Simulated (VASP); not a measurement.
# As in VASP: single point with r2SCAN+rVV10

Aim: the single point of As with r2SCAN+rVV10.

Program: VASP 6.6.1. These are calculated values, not measurements. Logs are shortened: lines on timing, memory, paths and dates and some standing lists are left out, and cuts for length are marked.

### 1 The cell of the first run

The cell holds a slab with vacuum, 2 atoms: a = 3.619 Å, b = 3.619 Å, c = 22.500 Å, α = 90.00°, β = 90.00°, γ = 120.00°.

### 2 Single point, r2SCAN+rVV10

The input, POSCAR:

```
As
1.0
    3.6188152177      0.0000000000      0.0000000000
   -1.8094076088      3.1339859101      0.0000000000
    0.0000000000      0.0000000000     22.5000000000
As
2
Direct
    0.3333333333      0.6666666667      0.6010943991
    0.0000000000      0.0000000000      0.6613277864
```

The input, INCAR.step1:

```
  PREC = Accurate
  ENCUT = 440
  ISMEAR = 0
  SIGMA = 0.04
  LREAL = False
  LASPH = True
  NELM = 120
  LDIPOL = True
  IDIPOL = 3
  DIPOL = 0.5 0.5 0.631
  NBANDS = 22
  GGA = PE
  ALGO = Normal
  EDIFF = 1E-5
  LWAVE = True
  LCHARG = False
  GGA_COMPAT = False
  NELMDL = -8
```

The input, INCAR.step2:

```
  PREC = Accurate
  ENCUT = 440
  EDIFF = 1E-6
  ISMEAR = 0
  SIGMA = 0.04
  LREAL = False
  LASPH = True
  NELM = 120
  ALGO = Normal
  ISIF = 2
  LWAVE = False
  LCHARG = True
  LDIPOL = True
  IDIPOL = 3
  DIPOL = 0.5 0.5 0.631
  METAGGA = R2SCAN
  LMIXTAU = True
  LUSE_VDW = True
  IVDW_NL = 2
  BPARAM = 11.95
  CPARAM = 0.0093
  LELF = True
  LVHAR = True
  LVACPOTAV = True
  NBANDS = 22
  ISTART = 1
  GGA_COMPAT = False
```

The input, KPOINTS:

```
Automatic mesh
0
Gamma
  12 12 1
```

Potentials or basis: VASP PAW PBE potentials, release 64 (As_d).

Run with:

```bash
$ cat potpaw_PBE.64/As_d/POTCAR > POTCAR
$ cp INCAR.step1 INCAR
$ mpirun -np 1 vasp_std > vasp.out
$ cp INCAR.step2 INCAR
$ mpirun -np 1 vasp_std > vasp.out
```

OUTCAR:

```text
PREC = Accurate
   ENCUT = 440
   EDIFF = 1E-6
   ISMEAR = 0
   LREAL = False
   LASPH = True
   NELM = 120
   ISIF = 2
   METAGGA = R2SCAN
   IVDW_NL = 2
   BPARAM = 11.95
   ISTART = 1

 ion  position               nearest neighbor table
   1  0.333  0.667  0.601-   2 2.49   2 2.49   2 2.49
   2  0.000  0.000  0.661-   1 2.49   1 2.49   1 2.49

  LATTYP: Found a hexagonal cell.
 ALAT       =     3.6188152177
 C/A-ratio  =     6.2175045274

  Lattice vectors:

 A1 = (   3.6188152177,   0.0000000000,   0.0000000000)
 A2 = (  -1.8094076088,   3.1339859101,   0.0000000000)
 A3 = (   0.0000000000,   0.0000000000,  22.5000000000)

Analysis of symmetry for initial positions (statically):
=====================================================================
 Subroutine PRICEL returns:
 Original cell was already a primitive cell.

 Routine SETGRP: Setting up the symmetry group for a
 hexagonal supercell.

 Subroutine GETGRP returns: Found 12 space group operations
 (whereof  6 operations were pure point group operations)
 out of a pool of 24 trial point group operations.

The static configuration has the point symmetry C_3v.
 The point group associated with its full space group is D_3d.

Analysis of symmetry for dynamics (positions and initial velocities):
=====================================================================
 Subroutine PRICEL returns:
 Original cell was already a primitive cell.

 Routine SETGRP: Setting up the symmetry group for a
 hexagonal supercell.

 Subroutine GETGRP returns: Found 12 space group operations
 (whereof  6 operations were pure point group operations)
 out of a pool of 24 trial point group operations.

The dynamic configuration has the point symmetry C_3v.
 The point group associated with its full space group is D_3d.

 Subroutine INISYM returns: Found 12 space group operations
 (whereof  6 operations are pure point group operations),
 and found     1 'primitive' translations

----------------------------------------------------------------------------------------

                                     Primitive cell

  volume of cell :     255.1796

  direct lattice vectors                    reciprocal lattice vectors
     3.618815218  0.000000000  0.000000000     0.276333535  0.159541241  0.000000000
    -1.809407609  3.133985910  0.000000000     0.000000000  0.319082481  0.000000000
     0.000000000  0.000000000 22.500000000     0.000000000  0.000000000  0.044444444

  length of vectors
     3.618815218  3.618815218 22.500000000     0.319082481  0.319082481  0.044444444

  position of ions in fractional coordinates (direct lattice)
     0.333333333  0.666666667  0.601094399
     0.000000000  0.000000000  0.661327786

  ion indices of the primitive-cell ions
   primitive index   ion index
                 1           1
                 2           2

----------------------------------------------------------------------------------------

 KPOINTS: Automatic mesh

Automatic generation of k-mesh.
 Grid dimensions read from file:
 generate k-points for:   12   12    1

 Generating k-lattice:

  Cartesian coordinates                     Fractional coordinates (reciprocal lattice)
     0.023027795  0.013295103  0.000000000     0.083333333 -0.000000000  0.000000000
     0.000000000  0.026590207  0.000000000     0.000000000  0.083333333  0.000000000
     0.000000000  0.000000000  0.044444444     0.000000000  0.000000000  1.000000000

  Length of vectors
     0.026590207  0.026590207  0.044444444

  Shift w.r.t. Gamma in fractional coordinates (k-lattice)
     0.000000000  0.000000000  0.000000000

 Subroutine IBZKPT returns following result:
 ===========================================

 Found     19 irreducible k-points:

 Following reciprocal coordinates:
            Coordinates               Weight
  0.000000  0.000000  0.000000      1.000000
  0.083333 -0.000000  0.000000      6.000000
  0.166667 -0.000000  0.000000      6.000000
  0.250000 -0.000000  0.000000      6.000000
  0.333333  0.000000  0.000000      6.000000
  0.416667 -0.000000  0.000000      6.000000
[... 11 lines left out ...]
  0.333333  0.250000  0.000000     12.000000
  0.333333  0.333333  0.000000      2.000000
   k-points           NKPTS =     19   k-points in BZ     NKDIM =     19   number of bands    NBANDS=     22
   number of dos      NEDOS =    301   number of ions     NIONS =      2
   total plane-waves  NPLWV = 125440
   dimension x,y,z NGX =    28 NGY =   28 NGZ =  160
   dimension x,y,z NGXF=    56 NGYF=   56 NGZF=  320
   ions per type =               2
   NGX,Y,Z   is equivalent  to a cutoff of  12.86, 12.86, 11.82 a.u.
   NGXF,Y,Z  is equivalent  to a cutoff of  25.73, 25.73, 23.64 a.u.
 SYSTEM =  unknown system
   PREC   = accura    normal or accurate (medium, high low for compatibility)
   ISTART =      1    job   : 0-new  1-cont  2-samecut
   ICHARG =      0    charge: 1-file 2-atom 10-const
   ISPIN  =      1    spin polarized calculation?
   LNONCOLLINEAR =      F non collinear calculations
   LSORBIT =      F    spin-orbit coupling
   LASPH  =      T    aspherical Exc in radial PAW
   ENCUT  =  440.0 eV  32.34 Ry    5.69 a.u.   6.19  6.19 38.48*2*pi/ulx,y,z
   NELM   =    120;   NELMIN=  2; NELMDL=  0     # of ELM steps
   EDIFF  = 0.1E-05   stopping-criterion for ELM
   LREAL  =      F    real-space projection
   EDIFFG = 0.1E-04   stopping-criterion for IOM
   NSW    =      0    number of steps for IOM
   IBRION =     -1    ionic relax: 0-MD 1-quasi-New 2-CG
   NFREE  =      0    steps in history (QN), initial steepest desc. (CG)
   ISIF   =      2    stress and relaxation
   ISYM   =      2    0-nonsym 1-usesym 2-fastsym
   POTIM  = 0.5000    time-step for ionic-motion
   TEBEG  =    0.0;   TEEND  =   0.0 temperature during run
   PSTRESS=    0.0 pullay stress
   NELECT =      30.0000    total number of electrons
   NUPDOWN=      -1.0000    fix difference up-down
   EMIN   =  10.00;   EMAX   =-10.00  energy-range for DOS
   EFERMI =   0.00;   METHOD = LEGACY
   ISMEAR =     0;   SIGMA  =   0.04  broadening in eV -4-tet -1-fermi 0-gaus
   EFERMI_NEDOS =   21; number of points for ismear=-14 and -15
   IALGO  =     38    algorithm
   IMIX   =      4    mixing-type and parameters
     AMIX     =   0.40;   BMIX     =  1.00
     AMIX_MAG =   1.60;   BMIX_MAG =  1.00
  volume/ion in A,a.u.               =     127.59       861.02
  Fermi-wavevector in a.u.,A,eV,Ry     =   0.801986  1.515533  8.751008  0.643181
  Thomas-Fermi vector in A             =   1.909577
   LORBIT       =      0    0 simple, 1 ext, 2 COOP (PROOUT), +10 PAW based schemes
   METAGGA = R2SCAN    functional components
   LHFCALC =     F    Hartree Fock is set to
   AEXX    =    0.0000 exact exchange contribution
   IVDW_NL    =     2    kernel type
   BPARAM     =11.9500
   IVDW    =     0    specifies the selected vdW correction
   LEPSILON=     F    determine dielectric tensor
   LRPA    =     F    only Hartree local field effects (RPA)
 non-spin polarized calculation
 Gauss-broadening in eV      SIGMA  =   0.04
  energy-cutoff  :      440.00
  volume of cell :      255.18
 maximum number of plane-waves:      5376
 NGX is ok and might be reduce to    28

 number of electron      29.9999984 magnetization

 dipolmoment           0.000000      0.000000     -0.000005 electrons x Angstroem

 Free energy of the ion-electron system (eV)
  ---------------------------------------------------
  ext. energy  EPLUGINS =         0.00000000
  ---------------------------------------------------
  free energy    TOTEN  =       -28.39744525 eV

  energy without entropy =      -28.39744525  energy(sigma->0) =      -28.39744525

 E-fermi :  -4.2248     XC(G=0):  -2.4157

 val. band max:       -4.5010461075   @ k =   0.0000   0.0000   0.0000
 cond. band min:      -2.4232058194   @ k =   0.3333   0.0000   0.0000
 fundamental gap:      2.0778402881
 Fermi energy:        -4.2247720616

 k-point     1 :       0.0000    0.0000    0.0000
  band No.  band energies     occupation
      1     -40.2566      2.00000
      2     -40.2566      2.00000
      3     -40.2118      2.00000
      4     -40.2118      2.00000
      5     -40.1508      2.00000
      6     -40.1280      2.00000
[... 14 lines left out ...]
     21       1.9185      0.00000
     22       2.3401      0.00000

 k-point     2 :       0.0833   -0.0000    0.0000
  band No.  band energies     occupation
      1     -40.2564      2.00000
      2     -40.2545      2.00000
      3     -40.2111      2.00000
      4     -40.2099      2.00000
      5     -40.1509      2.00000
      6     -40.1292      2.00000
[... 14 lines left out ...]
     21       2.0214      0.00000
     22       2.4498      0.00000

 k-point     3 :       0.1667   -0.0000    0.0000
  band No.  band energies     occupation
      1     -40.2561      2.00000
      2     -40.2486      2.00000
      3     -40.2091      2.00000
      4     -40.2048      2.00000
      5     -40.1513      2.00000
      6     -40.1327      2.00000
[... 14 lines left out ...]
     21       2.3191      0.00000
     22       2.7639      0.00000

 k-point     4 :       0.2500   -0.0000    0.0000
  band No.  band energies     occupation
      1     -40.2554      2.00000
      2     -40.2401      2.00000
      3     -40.2052      2.00000
      4     -40.1971      2.00000
      5     -40.1519      2.00000
      6     -40.1382      2.00000
[... 14 lines left out ...]
     21       2.8217      0.00000
     22       3.2423      0.00000

 k-point     5 :       0.3333    0.0000    0.0000
  band No.  band energies     occupation
      1     -40.2546      2.00000
      2     -40.2318      2.00000
      3     -40.1980      2.00000
      4     -40.1878      2.00000
      5     -40.1536      2.00000
      6     -40.1455      2.00000
[... 292 lines left out ...]
 k-point    17 :       0.2500    0.2500    0.0000
  band No.  band energies     occupation
      1     -40.2559      2.00000
      2     -40.2130      2.00000
      3     -40.1957      2.00000
      4     -40.1742      2.00000
      5     -40.1615      2.00000
      6     -40.1524      2.00000
[... 14 lines left out ...]
     21       4.3526      0.00000
     22       4.7590      0.00000

 k-point    18 :       0.3333    0.2500    0.0000
  band No.  band energies     occupation
      1     -40.2560      2.00000
      2     -40.2058      2.00000
      3     -40.1902      2.00000
      4     -40.1719      2.00000
      5     -40.1637      2.00000
      6     -40.1550      2.00000
[... 14 lines left out ...]
     21       5.0158      0.00000
     22       5.3491      0.00000

 k-point    19 :       0.3333    0.3333    0.0000
  band No.  band energies     occupation
      1     -40.2563      2.00000
      2     -40.1954      2.00000
      3     -40.1954      2.00000
      4     -40.1762      2.00000
      5     -40.1560      2.00000
      6     -40.1535      2.00000
[... 14 lines left out ...]
     21       5.1692      0.00000
     22       5.9899      0.00000

------------------------ aborting loop because EDIFF is reached ----------------------------------------

  FORCE on cell =-STRESS in cart. coord.  units (eV):
  Direction    XX          YY          ZZ          XY          YZ          ZX
  --------------------------------------------------------------------------------------
  -------------------------------------------------------------------------------------
  Total       -0.8158470     -0.8158470      0.0262058     -0.0000000      0.0000000      0.0000000
  in kB       -5.1223984     -5.1223984      0.1645365     -0.0000000      0.0000000      0.0000000
  external PRESSURE =      -3.3600868 kB  Pullay stress =       0.0000000 kB

 VOLUME and BASIS-vectors are now :
 -----------------------------------------------------------------------------
  energy-cutoff  :      440.00
  volume of cell :      255.18
      direct lattice vectors                 reciprocal lattice vectors
     3.618815218  0.000000000  0.000000000     0.276333535  0.159541241  0.000000000
    -1.809407609  3.133985910  0.000000000     0.000000000  0.319082481  0.000000000
     0.000000000  0.000000000 22.500000000     0.000000000  0.000000000  0.044444444

 POSITION                                       TOTAL-FORCE (eV/Angst)
 -----------------------------------------------------------------------------------
     -0.00000      2.08932     13.52462         0.000000     -0.000000     -0.075072
      0.00000      0.00000     14.87988        -0.000000      0.000000      0.075072
 -----------------------------------------------------------------------------------
    total drift:                                0.000000     -0.000001     -0.000155

  FREE ENERGIE OF THE ION-ELECTRON SYSTEM (eV)
  ---------------------------------------------------
  free  energy   TOTEN  =       -28.3974452487 eV

  energy  without entropy=      -28.3974452487  energy(sigma->0) =      -28.39744525

 vacuum level on the upper side and lower side of the slab         1.390         1.390
```

Run time: 20 min. Hardware: 1 thread of Intel Xeon Platinum 8259CL at 2.50GHz (Skylake/Cascade Lake), shared host; peak memory 0.84 GiB.

Results:

```yaml
Free_energy: -28.3974 eV
Largest_force: 0.075 eV/Å
Band_gap_on_the_k_mesh: 2.08 eV (least direct gap 2.32 eV)
```

Forces on the atoms (eV/Å):
```
As   0.000  0.000 -0.075
As   0.000  0.000  0.075
```

Caveat: the PAW data sets were made with another functional, which shifts forces and pressure a little.
